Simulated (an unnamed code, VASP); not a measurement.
# In: VASP beside the unnamed code

```
CELL_PARAMETERS angstrom
1.97907 -5.84629 0.00000
1.97907 5.84629 0.00000
0.00000 0.00000 4.76842
ATOMIC_POSITIONS crystal
In 0.13345 0.86655 0.99995
In 0.63345 0.36655 0.50005
In 0.86655 0.13345 0.00005
In 0.36655 0.63345 0.49995
```

Alike in both runs: functional r2SCAN; k mesh 6 × 6 × 4; occupations gaussian, width 0.1 eV; no spin polarisation.

The unnamed code relaxed the structure, and its values are those at the end. VASP's run is a single point on that final structure, the one shown.

|  | VASP | unnamed code |
| --- | --- | --- |
| version | VASP 6.6.1 | unnamed code |
| potentials or method | VASP PAW PBE potentials, release 64 (In_d) | scalar-relativistic, plane waves, PAW |
| plane-wave cutoff (eV) | 520 | 500 |
| valence electrons in the cell | 52 | 52 |

```csv
,VASP,unnamed code,unnamed code less VASP
gap on the k mesh at the Fermi level (eV),none,none,-
pressure (GPa),0.0,0.0,-0.01
rms of the force components (eV/Å),0.010,0.007,-0.0026
```

VASP's potentials were made for PBE, not for r2SCAN. A gap of «none» marks a metal or a gap that the smearing closes.
